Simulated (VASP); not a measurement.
# Be3Te2Se (P3m1) in VASP: a series of runs

Runs on Be3Te2Se. Level: PBE. Tasks: relaxation of cell and atoms, single point.

Program: VASP 6.6.1. These are calculated values, not measurements. Logs are shortened: lines on timing, memory, paths and dates and some standing lists are left out, and cuts for length are marked.

**1. The cell of the first run**

The structure is trigonal, space group P3m1 (No. 156). Conventional cell: a = 5.480 Å, b = 5.480 Å, c = 4.996 Å, α = 90.00°, β = 90.00°, γ = 120.00°. Be (site symmetry 3m) has 1 Te at 1.97 Å within 2.6 Å. Within 2.7 Å of Be (site symmetry 3m) lie 1 Be at 2.06 Å. Be (site symmetry 3m) has 1 Be at 2.06 Å within 2.7 Å. Te (site symmetry 3m) has 2 Se at 2.46 to 2.54 Å and 9 Be at 3.21 to 3.52 Å and 3 Te at 3.70 Å within 3.8 Å. Within 2.6 Å of Te (site symmetry 3m) lie 1 Be at 1.97 Å. Within 3.5 Å of Se (site symmetry 3m) lie 5 Te at 2.46 to 3.22 Å and 6 Be at 3.31 to 3.44 Å.

The cell was generated, and may not be a known phase.

**2. Relaxation of cell and atoms, PBE**

Contents of INCAR:

```
PREC = Accurate
ENCUT = 600
EDIFF = 1E-7
ISMEAR = 0
SIGMA = 0.15
LREAL = False
LASPH = True
NELM = 120
ALGO = Normal
ISIF = 3
LWAVE = False
LCHARG = False
GGA = PE
IBRION = 2
NSW = 36
EDIFFG = -0.08
GGA_COMPAT = False
NELMIN = 4
```

Contents of KPOINTS:

```
regular mesh
0
Gamma
  3 3 3
```

Contents of POSCAR:

```
Be3Te2Se
1.0
    5.4798903300      0.0000000000      0.0000000000
   -2.7399451600      4.7457242300      0.0000000000
    0.0000000000      0.0000000000      4.9956492900
Be Te Se
3 2 1
Direct
    0.3333333300      0.6666666700      0.2443600300
    0.6666666700      0.3333333300      0.3635588500
    0.6666666700      0.3333333300      0.7768802800
    0.0000000000      0.0000000000      0.4661054900
    0.3333333300      0.6666666700      0.8502767900
    0.0000000000      0.0000000000      0.9742022200
```

Potentials or basis: VASP PAW PBE potentials, release 64 (Be, Te, Se).

Command:

```console
cat potpaw_PBE.64/Be/POTCAR potpaw_PBE.64/Te/POTCAR potpaw_PBE.64/Se/POTCAR > POTCAR
mpirun -np 1 vasp_std > vasp.out
```

OUTCAR:

```text
PREC = Accurate
   ENCUT = 600
   EDIFF = 1E-7
   ISMEAR = 0
   LREAL = False
   LASPH = True
   NELM = 120
   ISIF = 3
   GGA = PE
   IBRION = 2
   NSW = 36
   EDIFFG = -0.08
   NELMIN = 4

 ion  position               nearest neighbor table
   1  0.333  0.667  0.244-   5 1.97   5 3.03
   2  0.667  0.333  0.364-   3 2.06
   3  0.667  0.333  0.777-   2 2.06
   4  0.000  0.000  0.466-   6 2.46   6 2.54
   5  0.333  0.667  0.850-   1 1.97   1 3.03   6 3.22   6 3.22   6 3.22
   6  0.000  0.000  0.974-   4 2.46   4 2.54   5 3.22   5 3.22   5 3.22

  LATTYP: Found a hexagonal cell.
 ALAT       =     5.4798903300
 C/A-ratio  =     0.9116330782

  Lattice vectors:

 A1 = (   5.4798903300,   0.0000000000,   0.0000000000)
 A2 = (  -2.7399451600,   4.7457242300,   0.0000000000)
 A3 = (   0.0000000000,   0.0000000000,   4.9956492900)

Analysis of symmetry for initial positions (statically):
=====================================================================
 Subroutine PRICEL returns:
 Original cell was already a primitive cell.

 Routine SETGRP: Setting up the symmetry group for a
 hexagonal supercell.

 Subroutine GETGRP returns: Found  6 space group operations
 (whereof  6 operations were pure point group operations)
 out of a pool of 24 trial point group operations.

The static configuration has the point symmetry C_3v.

Analysis of symmetry for dynamics (positions and initial velocities):
=====================================================================
 Subroutine PRICEL returns:
 Original cell was already a primitive cell.

 Routine SETGRP: Setting up the symmetry group for a
 hexagonal supercell.

 Subroutine GETGRP returns: Found  6 space group operations
 (whereof  6 operations were pure point group operations)
 out of a pool of 24 trial point group operations.

The dynamic configuration has the point symmetry C_3v.

 Subroutine INISYM returns: Found  6 space group operations
 (whereof  6 operations are pure point group operations),
 and found     1 'primitive' translations

----------------------------------------------------------------------------------------

                                     Primitive cell

  volume of cell :     129.9171

  direct lattice vectors                    reciprocal lattice vectors
     5.479890330  0.000000000  0.000000000     0.182485404  0.105357997  0.000000000
    -2.739945160  4.745724230  0.000000000     0.000000000  0.210715994  0.000000000
     0.000000000  0.000000000  4.995649290     0.000000000  0.000000000  0.200174180

  length of vectors
     5.479890330  5.479890323  4.995649290     0.210715994  0.210715994  0.200174180

  position of ions in fractional coordinates (direct lattice)
     0.333333330  0.666666670  0.244360030
     0.666666670  0.333333330  0.363558850
     0.666666670  0.333333330  0.776880280
     0.000000000  0.000000000  0.466105490
     0.333333330  0.666666670  0.850276790
     0.000000000  0.000000000  0.974202220

  ion indices of the primitive-cell ions
   primitive index   ion index
                 1           1
                 2           2
                 3           3
                 4           4
                 5           5
                 6           6

----------------------------------------------------------------------------------------

 KPOINTS: regular mesh

Automatic generation of k-mesh.
 Grid dimensions read from file:
 generate k-points for:    3    3    3

 Generating k-lattice:

  Cartesian coordinates                     Fractional coordinates (reciprocal lattice)
     0.060828468  0.035119332  0.000000000     0.333333333  0.000000000  0.000000000
     0.000000000  0.070238665  0.000000000     0.000000000  0.333333333  0.000000000
     0.000000000  0.000000000  0.066724727     0.000000000  0.000000000  0.333333333

  Length of vectors
     0.070238665  0.070238665  0.066724727

  Shift w.r.t. Gamma in fractional coordinates (k-lattice)
     0.000000000  0.000000000  0.000000000

 Subroutine IBZKPT returns following result:
 ===========================================

 Found      7 irreducible k-points:

 Following reciprocal coordinates:
            Coordinates               Weight
  0.000000  0.000000  0.000000      1.000000
  0.333333  0.000000  0.000000      6.000000
  0.333333  0.333333  0.000000      2.000000
  0.000000  0.000000  0.333333      2.000000
  0.333333  0.000000  0.333333      6.000000
  0.000000  0.333333  0.333333      6.000000
  0.333333  0.333333  0.333333      4.000000
   k-points           NKPTS =      7   k-points in BZ     NKDIM =      7   number of bands    NBANDS=     16
   number of dos      NEDOS =    301   number of ions     NIONS =      6
   total plane-waves  NPLWV =  92160
   dimension x,y,z NGX =    48 NGY =   48 NGZ =   40
   dimension x,y,z NGXF=    96 NGYF=   96 NGZF=   80
   ions per type =               3   2   1
   NGX,Y,Z   is equivalent  to a cutoff of  14.56, 14.56, 13.31 a.u.
   NGXF,Y,Z  is equivalent  to a cutoff of  29.12, 29.12, 26.62 a.u.
 SYSTEM =  unknown system
   PREC   = accura    normal or accurate (medium, high low for compatibility)
   ISTART =      0    job   : 0-new  1-cont  2-samecut
   ICHARG =      2    charge: 1-file 2-atom 10-const
   ISPIN  =      1    spin polarized calculation?
   LNONCOLLINEAR =      F non collinear calculations
   LSORBIT =      F    spin-orbit coupling
   LASPH  =      T    aspherical Exc in radial PAW
   ENCUT  =  600.0 eV  44.10 Ry    6.64 a.u.  10.94 10.94  9.98*2*pi/ulx,y,z
   NELM   =    120;   NELMIN=  4; NELMDL= -5     # of ELM steps
   EDIFF  = 0.1E-06   stopping-criterion for ELM
   LREAL  =      F    real-space projection
   EDIFFG = -.8E-01   stopping-criterion for IOM
   NSW    =     36    number of steps for IOM
   IBRION =      2    ionic relax: 0-MD 1-quasi-New 2-CG
   NFREE  =      1    steps in history (QN), initial steepest desc. (CG)
   ISIF   =      3    stress and relaxation
   ISYM   =      2    0-nonsym 1-usesym 2-fastsym
   POTIM  = 0.5000    time-step for ionic-motion
   TEBEG  =    0.0;   TEEND  =   0.0 temperature during run
   PSTRESS=    0.0 pullay stress
   NELECT =      24.0000    total number of electrons
   NUPDOWN=      -1.0000    fix difference up-down
   EMIN   =  10.00;   EMAX   =-10.00  energy-range for DOS
   EFERMI =   0.00;   METHOD = LEGACY
   ISMEAR =     0;   SIGMA  =   0.15  broadening in eV -4-tet -1-fermi 0-gaus
   EFERMI_NEDOS =   21; number of points for ismear=-14 and -15
   IALGO  =     38    algorithm
   IMIX   =      4    mixing-type and parameters
     AMIX     =   0.40;   BMIX     =  1.00
     AMIX_MAG =   1.60;   BMIX_MAG =  1.00
  volume/ion in A,a.u.               =      21.65       146.12
  Fermi-wavevector in a.u.,A,eV,Ry     =   0.932373  1.761930 11.827815  0.869320
  Thomas-Fermi vector in A             =   2.058964
   LORBIT       =      0    0 simple, 1 ext, 2 COOP (PROOUT), +10 PAW based schemes
   GGA     = PE    functional components
   LHFCALC =     F    Hartree Fock is set to
   AEXX    =    0.0000 exact exchange contribution
   IVDW    =     0    specifies the selected vdW correction
   LEPSILON=     F    determine dielectric tensor
   LRPA    =     F    only Hartree local field effects (RPA)
 conjugate gradient relaxation of ions
 non-spin polarized calculation
 Gauss-broadening in eV      SIGMA  =   0.15
  energy-cutoff  :      600.00
  volume of cell :      129.92
 maximum number of plane-waves:      4341
 NGX is ok and might be reduce to    48

--------------------------------------- Ionic step        1  -------------------------------------------

 number of electron      24.0000000 magnetization

 Free energy of the ion-electron system (eV)
  ---------------------------------------------------
  ext. energy  EPLUGINS =         0.00000000
  ---------------------------------------------------
  free energy    TOTEN  =       -14.20798618 eV

  energy without entropy =      -14.19327911  energy(sigma->0) =      -14.20063265

------------------------ aborting loop because EDIFF is reached ----------------------------------------

  FORCE on cell =-STRESS in cart. coord.  units (eV):
  Direction    XX          YY          ZZ          XY          YZ          ZX
  --------------------------------------------------------------------------------------
  -------------------------------------------------------------------------------------
  Total       -3.6847997     -3.6847997     19.4791501     -0.0000000      0.0000000     -0.0000000
  in kB      -45.4420762    -45.4420761    240.2228300     -0.0000000      0.0000000     -0.0000000
  external PRESSURE =      49.7795592 kB  Pullay stress =       0.0000000 kB
[... 101 lines left out ...]
  FREE ENERGIE OF THE ION-ELECTRON SYSTEM (eV)
  ---------------------------------------------------
  free  energy   TOTEN  =       -15.3727331868 eV

  energy  without entropy=      -15.3503225185  energy(sigma->0) =      -15.36152785

 E-fermi :   4.7381     XC(G=0):  -9.1784

 val. band max:        4.5560475782   @ k =   0.3333   0.0000   0.3333
 cond. band min:       4.8220411886   @ k =   0.3333   0.0000   0.0000
 fundamental gap:      0.2659936104
 Fermi energy:         4.7381034650

 k-point     1 :       0.0000    0.0000    0.0000
  band No.  band energies     occupation
      1      -9.6596      2.00000
      2      -6.0684      2.00000
      3      -5.3356      2.00000
      4      -1.8072      2.00000
      5       0.3019      2.00000
      6       0.3019      2.00000
[... 8 lines left out ...]
     15       6.3659      0.00000
     16       6.3659      0.00000
[... 97 lines left out ...]
  band No.  band energies     occupation
      1      -8.9710      2.00000
      2      -6.7416      2.00000
      3      -6.5447      2.00000
      4      -0.9879      2.00000
      5      -0.6329      2.00000
      6       0.7154      2.00000
[... 8 lines left out ...]
     15       6.0761      0.00000
     16       6.4731      0.00000

[... ionic steps 4 to 13 ...]

--------------------------------------- Ionic step       14  -------------------------------------------

 number of electron      24.0000001 magnetization

------------------------ aborting loop because EDIFF is reached ----------------------------------------

  FORCE on cell =-STRESS in cart. coord.  units (eV):
  Direction    XX          YY          ZZ          XY          YZ          ZX
  --------------------------------------------------------------------------------------
  -------------------------------------------------------------------------------------
  Total       -0.2998491     -0.2998491      0.2842514     -0.0000000     -0.0000000      0.0000000
  in kB       -4.1697114     -4.1697114      3.9528093     -0.0000000     -0.0000000      0.0000000
  external PRESSURE =      -1.4622045 kB  Pullay stress =       0.0000000 kB
[... 65 lines left out ...]
  energy  without entropy=      -16.5692878495  energy(sigma->0) =      -16.59554550

--------------------------------------- Ionic step       16  -------------------------------------------

 number of electron      24.0000000 magnetization

 Free energy of the ion-electron system (eV)
  ---------------------------------------------------
  ext. energy  EPLUGINS =         0.00000000
  ---------------------------------------------------
  free energy    TOTEN  =       -16.62359066 eV

  energy without entropy =      -16.56848142  energy(sigma->0) =      -16.59603604

 E-fermi :   6.3544     XC(G=0):  -9.8336

 val. band max:        6.3436338336   @ k =   0.3333   0.0000   0.0000
 cond. band min:       6.4944588615   @ k =   0.0000   0.0000   0.3333
 fundamental gap:      0.1508250279
 Fermi energy:         6.3543534674

 k-point     1 :       0.0000    0.0000    0.0000
  band No.  band energies     occupation
      1      -9.1286      2.00000
      2      -4.6895      2.00000
      3      -3.8491      2.00000
      4      -1.1771      2.00000
      5       1.0142      2.00000
      6       1.0142      2.00000
[... 8 lines left out ...]
     15       7.6787      0.00000
     16       7.6787      0.00000
[... 145 lines left out ...]
  FREE ENERGIE OF THE ION-ELECTRON SYSTEM (eV)
  ---------------------------------------------------
  free  energy   TOTEN  =       -16.6235906584 eV

  energy  without entropy=      -16.5684814168  energy(sigma->0) =      -16.59603604

 reached required accuracy - stopping structural energy minimisation
```

Wall time 6.5 min (1 thread of Intel Xeon (Emerald Rapids), shared host); peak memory 0.32 GiB.

What came out:

```
Free energy                           : -16.6236 eV
Relaxed volume                        : 19.07 Å³/atom
Relaxed cell                          : a = 5.059 Å, b = 5.059 Å, c = 5.164 Å, α = 90.00°, β = 90.00°, γ = 120.00°
Space group after relaxing (to 0.1 Å) : P3m1 (No. 156)
Energy gained by relaxing             : 402.6 meV/atom
Ionic steps                           : 16
Pressure after relaxing               : 0.0 GPa
Largest force after relaxing          : 0.063 eV/Å
Band gap on the k mesh                : zero (bands 12 and 13 overlap by 0.78 eV)
```

Forces on the atoms (eV/Å):
```
Be   0.000  0.000  0.039
Be   0.000  0.000  0.014
Be   0.000  0.000 -0.032
Te   0.000  0.000 -0.063
Te   0.000  0.000 -0.007
Se   0.000  0.000  0.049
```

The path:
```
step  energy change (eV)  largest force (eV/Å)  pressure (GPa)  volume (Å³)
   1              0.0000                5.9732            4.98       129.92
   2             -0.6055                1.2065           -7.39       141.49
   3             -1.1647                0.9151           -4.60       135.47
   4             -1.1693                0.8888           -4.37       135.21
   5             -1.1708                0.8557           -4.07       134.90
   6             -1.4691                0.8943           -2.27       125.96
   7             -1.6714                1.0564            1.77       114.17
   8             -1.8847                0.8955            1.20       113.54
   9             -2.0981                0.6852            0.97       112.30
  10             -2.1163                0.5546            1.09       111.81
  11             -2.3225                0.3304            0.36       113.66
  12             -2.3877                0.3341           -0.12       115.26
  13             -2.4048                0.2282           -0.16       115.22
  14             -2.4055                0.2052           -0.15       115.21
  15             -2.4138                0.1030           -0.08       114.77
  16             -2.4156                0.0629            0.02       114.43
```

Final structure:
```cif
data_structure
_symmetry_space_group_name_H-M 'P 1'
_symmetry_Int_Tables_number 1
_cell_length_a 5.0585
_cell_length_b 5.0585
_cell_length_c 5.1638
_cell_angle_alpha 90.000
_cell_angle_beta 90.000
_cell_angle_gamma 120.000
_cell_volume 114.43
loop_
_atom_site_label
_atom_site_type_symbol
_atom_site_fract_x
_atom_site_fract_y
_atom_site_fract_z
_atom_site_occupancy
Be1 Be 0.33333 0.66667 0.35808 1
Be2 Be 0.66667 0.33333 0.37440 1
Be3 Be 0.66667 0.33333 0.85419 1
Te1 Te 0.00000 0.00000 0.36405 1
Te2 Te 0.33333 0.66667 0.86257 1
Se1 Se 0.00000 0.00000 0.86210 1
```

Caveat: the k points lie up to 0.48 Å⁻¹ apart in the final cell, too coarse for converged energies and pressures of a metal; semilocal functionals underestimate gaps, and a narrow one can read as zero; spin-orbit coupling is left out, which moves the levels of the heavy elements; the relaxation stopped at a loose force limit of 0.08 eV/Å, so its end isn't a converged minimum.

**3. Single point, PBE**

This run uses another cell than the first one, of 21.04 Å³/atom.

Contents of INCAR:

```
SYSTEM = Be3Te2Se
  PREC = Accurate
  ENCUT = 600
  EDIFF = 1E-6
  ISMEAR = 0
  SIGMA = 0.15
  LREAL = .False.
  LASPH = .True.
  NELM = 120
  ALGO = Normal
  ISIF = 2
  LWAVE = .False.
  LCHARG = .False.
  GGA = PE
  NBANDS = 21
  GGA_COMPAT = .False.
```

Contents of KPOINTS:

```
regular mesh
0
Gamma
  4 4 2
  0 0 0
```

Contents of POSCAR:

```
Be3Te2Se
1.0
    3.9144106424      0.0000000000      0.0000000000
   -1.9572053212      3.3899790572      0.0000000000
    0.0000000000      0.0000000000      9.5136052267
Be Te Se
3 2 1
Direct
    0.3333333333      0.6666666667      0.5836852846
    0.0000000000      0.0000000000      0.2362006556
    0.6666666667      0.3333333333      0.9305843213
    0.3333333333      0.6666666667      0.3266289247
    0.6666666667      0.3333333333      0.6725905994
    0.0000000000      0.0000000000      0.0003102144
```

Potentials or basis: VASP PAW PBE potentials, release 64 (Be, Te, Se).

Command:

```console
cat potpaw_PBE.64/Be/POTCAR potpaw_PBE.64/Te/POTCAR potpaw_PBE.64/Se/POTCAR > POTCAR
mpirun -np 1 vasp_std > vasp.out
```

It took 28 s on 1 thread of Intel Xeon 8481C, shared host; peak memory 0.27 GiB.

It converged, with:

- Free energy: -23.7767 eV
- Pressure: 0.0 GPa
- Largest force: 0.026 eV/Å
- Band gap on the k mesh: 1.91 eV (least direct gap 2.24 eV)

Forces in eV/Å, atoms in the order of the input:
```
Be   0.000  0.000 -0.016
Be   0.000  0.000 -0.026
Be   0.000  0.000  0.010
Te   0.000  0.000  0.008
Te   0.000  0.000  0.004
Se   0.000  0.000  0.020
```

Stress tensor (GPa, compression positive):
```
 0.12  0.00  0.00
 0.00  0.12  0.00
 0.00  0.00 -0.12
```

Levels at points of the mesh, in eV from the valence-band top:
| k point | band 10 | band 11 | band 12 | band 13 | band 14 | band 15 |
| --- | --- | --- | --- | --- | --- | --- |
| (0.00, 0.00, 0.00) | -0.29 | 0.00 | 0.00 | 2.24 | 3.54 | 3.75 |
| (0.50, 0.00, 0.00) | -2.33 | -1.91 | -1.52 | 1.91 | 2.86 | 3.35 |
| (0.00, 0.00, 0.50) | -0.57 | -0.18 | -0.18 | 2.48 | 3.58 | 3.77 |
| (0.50, 0.00, 0.50) | -2.24 | -1.31 | -1.21 | 2.36 | 2.73 | 3.18 |

Caveat: the k points lie up to 0.46 Å⁻¹ apart; spin-orbit coupling is left out, which moves the levels of the heavy elements. A k mesh can miss the band edges.

The gap in the log of VASP goes by the Fermi energy; the results here count the filled bands.